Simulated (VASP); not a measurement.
# W4N in VASP: further runs

Runs on W4N. Level: PBE. Tasks: single point.

All numbers are computed with VASP 6.6.1; they aren't measurements. Logs are shortened: lines on timing, memory, paths and dates and some standing lists are left out, and cuts for length are marked.

## (1) The cell of the first run

The typed cell holds 10 atoms: a = 4.123 Å, b = 4.192 Å, c = 8.247 Å, α = 90.02°, β = 89.99°, γ = 90.01°.

## (2) Single point, PBE

INCAR reads:

```
SYSTEM = W4N
PREC = Accurate
ENCUT = 520
EDIFF = 1E-6
ISMEAR = 0
SIGMA = 0.2
LREAL = .False.
LASPH = .True.
NELM = 80
ALGO = Normal
ISIF = 2
LWAVE = .False.
LCHARG = .False.
GGA = PE
NBANDS = 72
```

KPOINTS reads:

```
Automatic mesh
0
Gamma
  6 6 4
  0 0 0
```

POSCAR reads:

```
W4N
1.0
    0.0005167203      4.1226158357     -0.0002816119
   -0.0007869140     -0.0002979394      4.1920309021
    8.2471913836      0.0010094522     -0.0014377725
W N
8 2
Direct
    0.0000018089      0.0004540839      0.4995956446
    0.0000016066      0.0008738501      0.0003540623
    0.5001084815      0.5489455264     -0.0000268010
    0.5000904589      0.5490910990      0.5000424569
   -0.0000146552      0.4522714222      0.2499487461
    0.0000003953      0.4502553487      0.7500310019
    0.4998943356     -0.0001410989      0.2499841712
    0.4999072775     -0.0008357609      0.7500632474
    0.4999932430      0.4998743393      0.2500719939
    0.5000170477      0.4992111902      0.7499354767
```

Potentials or basis: VASP PAW PBE potentials, release 64 (W_sv, N).

Launch:

```
$ cat potpaw_PBE.64/W_sv/POTCAR potpaw_PBE.64/N/POTCAR > POTCAR
$ mpirun -np 1 vasp_std > vasp.out
```

OUTCAR:

```text
SYSTEM = W4N
   PREC = Accurate
   ENCUT = 520
   EDIFF = 1E-6
   ISMEAR = 0
   LREAL = .False.
   LASPH = .True.
   NELM = 80
   ISIF = 2
   GGA = PE

 ion  position               nearest neighbor table
   1  0.000  0.000  0.500-   6 2.80   4 2.80   5 2.80   4 2.80   7 2.91   7 2.91   8 2.92   8 2.92
                             5 3.08   4 3.09   4 3.09   6 3.10
   2  0.000  0.001  0.000-   6 2.80   5 2.80   3 2.80   3 2.80   7 2.91   7 2.91   8 2.92   8 2.92
                             3 3.09   3 3.09   5 3.09   6 3.10
   3  0.500  0.549  1.000-  10 2.07   9 2.07   8 2.80   7 2.80   2 2.80   2 2.80   5 2.94   5 2.94
                             6 2.94   6 2.94   2 3.09   2 3.09   7 3.09   8 3.09
   4  0.500  0.549  0.500-  10 2.07   9 2.07   8 2.79   7 2.80   1 2.80   1 2.80   5 2.94   5 2.94
                             6 2.94   6 2.94   1 3.09   1 3.09   7 3.09   8 3.09
   5  1.000  0.452  0.250-   9 2.07   9 2.07   2 2.80   1 2.80   7 2.80   7 2.80   4 2.94   3 2.94
                             3 2.94   4 2.94   7 3.08   1 3.08   7 3.09   2 3.09
   6  0.000  0.450  0.750-  10 2.07  10 2.07   2 2.80   1 2.80   8 2.80   8 2.80   3 2.94   4 2.94
                             3 2.94   4 2.94   8 3.09   8 3.09   2 3.10   1 3.10
   7  0.500  1.000  0.250-   9 2.10   9 2.10   3 2.80   4 2.80   5 2.80   5 2.80   1 2.91   2 2.91
                             2 2.91   1 2.91   5 3.08   5 3.09   4 3.09   3 3.09
   8  0.500  0.999  0.750-  10 2.10  10 2.10   4 2.79   3 2.80   6 2.80   6 2.80   2 2.92   2 2.92
                             1 2.92   1 2.92   6 3.09   6 3.09   3 3.09   4 3.09
   9  0.500  0.500  0.250-   5 2.07   5 2.07   4 2.07   3 2.07   7 2.10   7 2.10
  10  0.500  0.499  0.750-   6 2.07   6 2.07   4 2.07   3 2.07   8 2.10   8 2.10

  LATTYP: Found a triclinic cell.
 ALAT       =     5.8791382892
 B/A-ratio  =     0.7012279138
 C/A-ratio  =     2.0000110418
 COS(alpha) =     0.0000743688
 COS(beta)  =     0.5082870887
 COS(gamma) =     0.7011285129

  Lattice vectors:

 A1 = (   0.0002701937,  -4.1223178963,  -4.1917492902)
 A2 = (  -0.0005167203,  -4.1226158357,   0.0002816119)
 A3 = (  -8.2456175556,  -0.0004135734,  -8.3826240317)

Analysis of symmetry for initial positions (statically):
=====================================================================
 Subroutine PRICEL returns:
 Original cell was already a primitive cell.

 Routine SETGRP: Setting up the symmetry group for a
 triclinic supercell.

 Subroutine GETGRP returns: Found  1 space group operations
 (whereof  1 operations were pure point group operations)
 out of a pool of  2 trial point group operations.

The static configuration has the point symmetry C_1 .

Analysis of symmetry for dynamics (positions and initial velocities):
=====================================================================
 Subroutine PRICEL returns:
 Original cell was already a primitive cell.

 Routine SETGRP: Setting up the symmetry group for a
 triclinic supercell.

 Subroutine GETGRP returns: Found  1 space group operations
 (whereof  1 operations were pure point group operations)
 out of a pool of  2 trial point group operations.

The dynamic configuration has the point symmetry C_1 .

 Subroutine INISYM returns: Found  1 space group operations
 (whereof  1 operations are pure point group operations),
 and found     1 'primitive' translations

----------------------------------------------------------------------------------------

                                     Primitive cell

  volume of cell :     142.5291

  direct lattice vectors                    reciprocal lattice vectors
     0.000516720  4.122615836 -0.000281612    -0.000029687  0.242564445  0.000017234
    -0.000786914 -0.000297939  4.192030902     0.000041585  0.000016290  0.238547869
     8.247191384  0.001009452 -0.001437773     0.121253406 -0.000015196  0.000022760

  length of vectors
     4.122615878  4.192030987  8.247191571     0.242564447  0.238547873  0.121253409

  position of ions in fractional coordinates (direct lattice)
     0.000001809  0.000454084  0.499595645
     0.000001607  0.000873850  0.000354062
     0.500108481  0.548945526  0.999973199
     0.500090459  0.549091099  0.500042457
     0.999985345  0.452271422  0.249948746
     0.000000395  0.450255349  0.750031002
     0.499894336  0.999858901  0.249984171
     0.499907278  0.999164239  0.750063247
     0.499993243  0.499874339  0.250071994
     0.500017048  0.499211190  0.749935477

  ion indices of the primitive-cell ions
   primitive index   ion index
                 1           1
                 2           2
                 3           3
                 4           4
                 5           5
                 6           6
                 7           7
                 8           8
                 9           9
                10          10

----------------------------------------------------------------------------------------

 KPOINTS: Automatic mesh

Automatic generation of k-mesh.
 Grid dimensions read from file:
 generate k-points for:    6    6    4

 Generating k-lattice:

  Cartesian coordinates                     Fractional coordinates (reciprocal lattice)
    -0.000004948  0.040427407  0.000002872     0.166666667  0.000000000 -0.000000000
     0.000006931  0.000002715  0.039757978     0.000000000  0.166666667  0.000000000
     0.030313352 -0.000003799  0.000005690     0.000000000  0.000000000  0.250000000

  Length of vectors
     0.040427408  0.039757979  0.030313352

  Shift w.r.t. Gamma in fractional coordinates (k-lattice)
     0.000000000  0.000000000  0.000000000

 Subroutine IBZKPT returns following result:
 ===========================================

 Found     76 irreducible k-points:

 Following reciprocal coordinates:
            Coordinates               Weight
  0.000000  0.000000  0.000000      1.000000
  0.166667  0.000000 -0.000000      2.000000
  0.333333  0.000000 -0.000000      2.000000
  0.500000  0.000000 -0.000000      1.000000
  0.000000  0.166667  0.000000      2.000000
  0.166667  0.166667 -0.000000      2.000000
[... 16 lines left out ...]
  0.333333  0.000000  0.250000      2.000000
  0.500000  0.000000  0.250000      2.000000
 [... further k-points ...]
   k-points           NKPTS =     76   k-points in BZ     NKDIM =     76   number of bands    NBANDS=     72
   number of dos      NEDOS =    301   number of ions     NIONS =     10
   total plane-waves  NPLWV =  65536
   dimension x,y,z NGX =    32 NGY =   32 NGZ =   64
   dimension x,y,z NGXF=    64 NGYF=   64 NGZF=  128
   ions per type =               8   2
   NGX,Y,Z   is equivalent  to a cutoff of  12.90, 12.69, 12.90 a.u.
   NGXF,Y,Z  is equivalent  to a cutoff of  25.81, 25.38, 25.80 a.u.
 SYSTEM =  W4N
   PREC   = accura    normal or accurate (medium, high low for compatibility)
   ISTART =      0    job   : 0-new  1-cont  2-samecut
   ICHARG =      2    charge: 1-file 2-atom 10-const
   ISPIN  =      1    spin polarized calculation?
   LNONCOLLINEAR =      F non collinear calculations
   LSORBIT =      F    spin-orbit coupling
   LASPH  =      T    aspherical Exc in radial PAW
   ENCUT  =  520.0 eV  38.22 Ry    6.18 a.u.   7.67  7.79 15.33*2*pi/ulx,y,z
   NELM   =     80;   NELMIN=  2; NELMDL= -5     # of ELM steps
   EDIFF  = 0.1E-05   stopping-criterion for ELM
   LREAL  =      F    real-space projection
[... 7 lines left out ...]
   TEBEG  =    0.0;   TEEND  =   0.0 temperature during run
   PSTRESS=    0.0 pullay stress
   NELECT =     122.0000    total number of electrons
   NUPDOWN=      -1.0000    fix difference up-down
   EMIN   =  10.00;   EMAX   =-10.00  energy-range for DOS
   EFERMI =   0.00;   METHOD = LEGACY
   ISMEAR =     0;   SIGMA  =   0.20  broadening in eV -4-tet -1-fermi 0-gaus
   EFERMI_NEDOS =   21; number of points for ismear=-14 and -15
   IALGO  =     38    algorithm
   IMIX   =      4    mixing-type and parameters
     AMIX     =   0.40;   BMIX     =  1.00
     AMIX_MAG =   1.60;   BMIX_MAG =  1.00
  volume/ion in A,a.u.               =      14.25        96.18
  Fermi-wavevector in a.u.,A,eV,Ry     =   1.554391  2.937373 32.873469  2.416132
  Thomas-Fermi vector in A             =   2.658484
   LORBIT       =      0    0 simple, 1 ext, 2 COOP (PROOUT), +10 PAW based schemes
   GGA     = PE    functional components
   LHFCALC =     F    Hartree Fock is set to
   AEXX    =    0.0000 exact exchange contribution
   IVDW    =     0    specifies the selected vdW correction
   LEPSILON=     F    determine dielectric tensor
   LRPA    =     F    only Hartree local field effects (RPA)
 non-spin polarized calculation
 Gauss-broadening in eV      SIGMA  =   0.20
  energy-cutoff  :      520.00
  volume of cell :      142.53
 maximum number of plane-waves:      3876
 NGX is ok and might be reduce to    32

 number of electron     122.0000010 magnetization

 Free energy of the ion-electron system (eV)
  ---------------------------------------------------
  ext. energy  EPLUGINS =         0.00000000
  ---------------------------------------------------
  free energy    TOTEN  =      -119.21194551 eV

  energy without entropy =     -119.07785452  energy(sigma->0) =     -119.14490002

 E-fermi :  10.7028     XC(G=0): -13.4133

 val. band max:       10.7009623673   @ k =  -0.3333   0.3333   0.2500
 cond. band min:      10.7055296928   @ k =   0.1667  -0.1667   0.2500
 fundamental gap:      0.0045673255
 Fermi energy:        10.7027709235

 k-point     1 :       0.0000    0.0000    0.0000
  band No.  band energies     occupation
      1     -63.3771      2.00000
      2     -63.3584      2.00000
      3     -63.2727      2.00000
      4     -63.2712      2.00000
      5     -63.2546      2.00000
      6     -63.2417      2.00000
[... 64 lines left out ...]
     71      14.3625      0.00000
     72      14.3773      0.00000
[... 1723 lines left out ...]
     71      13.1141      0.00000
     72      13.3734      0.00000

 [... further k-points ...]

------------------------ aborting loop because EDIFF is reached ----------------------------------------

  FORCE on cell =-STRESS in cart. coord.  units (eV):
  Direction    XX          YY          ZZ          XY          YZ          ZX
  --------------------------------------------------------------------------------------
  -------------------------------------------------------------------------------------
  Total        0.7694594      0.7832967      0.7854837     -0.0231723      0.0073595      0.0197433
  in kB        8.6495377      8.8050831      8.8296681     -0.2604811      0.0827283      0.2219358
  external PRESSURE =       8.7614297 kB  Pullay stress =       0.0000000 kB

 VOLUME and BASIS-vectors are now :
 -----------------------------------------------------------------------------
  energy-cutoff  :      520.00
  volume of cell :      142.53
      direct lattice vectors                 reciprocal lattice vectors
     0.000516720  4.122615836 -0.000281612    -0.000029687  0.242564445  0.000017234
    -0.000786914 -0.000297939  4.192030902     0.000041585  0.000016290  0.238547869
     8.247191384  0.001009452 -0.001437773     0.121253406 -0.000015196  0.000022760

 POSITION                                       TOTAL-FORCE (eV/Angst)
 -----------------------------------------------------------------------------------
      4.12026      0.00051      0.00119        -0.000897     -0.000168      0.008381
      0.00292      0.00001      0.00366        -0.000350     -0.000104     -0.004902
      8.24680      2.06260      2.29962        -0.000566     -0.001480      0.001632
      4.12377      2.06202      2.30095         0.000976     -0.000988      0.001672
      2.06154      4.12267      1.89529         0.003243      0.000568      0.004134
      6.18529      0.00062      1.88641        -0.002111      0.000703      0.003586
      2.06114      2.06083      4.19094         0.001212      0.000956     -0.007369
      6.18539      2.06139      4.18731         0.000105      0.000825     -0.007606
      2.06226      2.06138      2.09499        -0.013321      0.000196     -0.001198
      6.18473      2.06199      2.09149         0.011710     -0.000508      0.001671
 -----------------------------------------------------------------------------------
    total drift:                               -0.000003      0.000009     -0.000020

  FREE ENERGIE OF THE ION-ELECTRON SYSTEM (eV)
  ---------------------------------------------------
  free  energy   TOTEN  =      -119.2119455068 eV

  energy  without entropy=     -119.0778545235  energy(sigma->0) =     -119.14490002
```

Wall time 14 min (1 thread of Intel Xeon (Emerald Rapids), shared host); peak memory 0.61 GiB.

What came out:

| Property | Result |
| --- | --- |
| Free energy | -119.2119 eV |
| Pressure | 0.9 GPa |
| Largest force | 0.013 eV/Å |
| Band gap on the k mesh | zero (bands 61 and 62 overlap by 1.50 eV) |

Forces on the atoms (eV/Å):
```
W   -0.001  0.000  0.008
W    0.000  0.000 -0.005
W   -0.001 -0.001  0.002
W    0.001 -0.001  0.002
W    0.003  0.001  0.004
W   -0.002  0.001  0.004
W    0.001  0.001 -0.007
W    0.000  0.001 -0.008
N   -0.013  0.000 -0.001
N    0.012 -0.001  0.002
```

Caveat: spin-orbit coupling is left out, which moves the levels of the heavy elements.

## (3) Single point, PBE, collinear spin, zero start

INCAR reads:

```
SYSTEM = W4N
PREC     = Accurate       ! precision mode
ENCUT    = 600            ! plane-wave cutoff, eV
EDIFF    = 1E-6           ! SCF threshold, eV
ISMEAR   = 0              ! smearing method
SIGMA    = 0.1            ! smearing width, eV
LREAL    = .FALSE.        ! projectors in reciprocal space
LASPH    = .TRUE.         ! aspherical terms in the spheres
NELM     = 200            ! most SCF steps
ALGO     = Normal         ! electronic algorithm
ISIF     = 2              ! what is computed and relaxed
LWAVE    = .FALSE.        ! write WAVECAR
LCHARG   = .FALSE.        ! write CHGCAR
ISPIN    = 2              ! spin polarisation
MAGMOM   = 0 0 0 0 0      ! initial moments
LORBIT   = 11             ! projections on sites
LMAXMIX  = 4              ! l up to which the mixer works
GGA      = PE             ! functional
NBANDS   = 42             ! bands
GGA_COMPAT= .FALSE.
```

KPOINTS reads:

```
regular mesh
0
G
  4 4 4
  0 0 0
```

POSCAR reads:

```
W4N
1.0
    4.4926303600      0.0000000000      0.0000000000
    0.0000000000      4.4926303600      0.0000000000
    0.0000000000      0.0000000000      4.6768163000
W N
4 1
Direct
    0.0000000000      0.0000000000      0.0000000000
    0.0000000000      0.5000000000      0.8355355800
    0.5000000000      0.0000000000      0.1644644200
    0.5000000000      0.5000000000      0.0000000000
    0.5000000000      0.5000000000      0.5000000000
```

Potentials or basis: VASP PAW PBE potentials, release 64 (W_sv, N).

Launch:

```
$ cat potpaw_PBE.64/W_sv/POTCAR potpaw_PBE.64/N/POTCAR > POTCAR
$ mpirun -np 1 vasp_std > vasp.out
```

Wall time 3.2 min (1 thread of Intel Xeon (Emerald Rapids), shared host); peak memory 0.33 GiB.

Results (log left out):

```yaml
Free_energy: -48.1222 eV
Pressure: 21.3 GPa
Largest_force: 5.310 eV/Å
Net_moment: 0.00 μB per cell
Valence_electrons_inside_the_program's_atomic_spheres: W 12.50, 12.44, 12.47 (each value once); N 3.44
```

Forces in eV/Å, atoms in the order of the input:
```
W    0.000  0.000  0.000
W    0.000  0.000 -5.310
W    0.000  0.000  5.310
W    0.000  0.000  0.000
N    0.000  0.000  0.000
```

Stress tensor (GPa, compression positive):
```
 37.38   0.00   0.00
  0.00  37.38   0.00
  0.00   0.00 -10.88
```

Levels at points of the mesh, in eV from the Fermi level:
Spin up:
```tsv
k point	band 28	band 29	band 30	band 31	band 32	band 33	band 34	band 35
(0.00, 0.00, 0.00)	-0.49	-0.40	-0.36	-0.36	-0.07	0.57	1.38	1.38
(0.50, 0.00, 0.00)	-2.09	-0.37	-0.29	-0.23	-0.21	0.75	1.18	1.87
(0.50, 0.50, 0.00)	-2.11	-1.50	-0.40	-0.40	1.10	1.69	1.69	2.64
(0.00, 0.00, 0.50)	-1.01	0.30	0.37	0.74	0.90	0.90	1.10	1.38
(0.50, 0.00, 0.50)	-1.10	-0.48	-0.40	0.05	0.52	0.87	1.06	2.03
(0.50, 0.50, 0.50)	-1.97	-0.95	-0.95	-0.50	1.54	2.01	2.17	2.17
```
Spin down:
```csv
k point,band 27,band 28,band 29,band 30,band 31,band 32,band 33,band 34,band 35,band 36
"(0.00, 0.00, 0.00)",-1.53,-0.49,-0.40,-0.36,-0.36,-0.07,0.57,1.38,1.38,1.59
"(0.50, 0.00, 0.00)",-2.25,-2.09,-0.37,-0.29,-0.23,-0.21,0.75,1.18,1.87,2.27
"(0.50, 0.50, 0.00)",-2.37,-2.11,-1.50,-0.40,-0.40,1.10,1.69,1.69,2.64,3.67
"(0.00, 0.00, 0.50)",-1.01,-1.01,0.30,0.37,0.74,0.90,0.90,1.10,1.38,1.38
"(0.50, 0.00, 0.50)",-2.01,-1.10,-0.48,-0.40,0.05,0.52,0.87,1.06,2.03,2.23
"(0.50, 0.50, 0.50)",-1.97,-1.97,-0.95,-0.95,-0.50,1.54,2.01,2.17,2.17,2.82
```

Caveat: the stress differs along the axes, from -11 to 37 GPa; no moment was typed at the start, so none could form; spin-orbit coupling is left out, which moves the levels of the heavy elements; forces of over 1 eV/Å act on the atoms, so gaps and moduli don't describe the material at rest.

The gap in the log of VASP goes by the Fermi energy; the results here count the filled bands.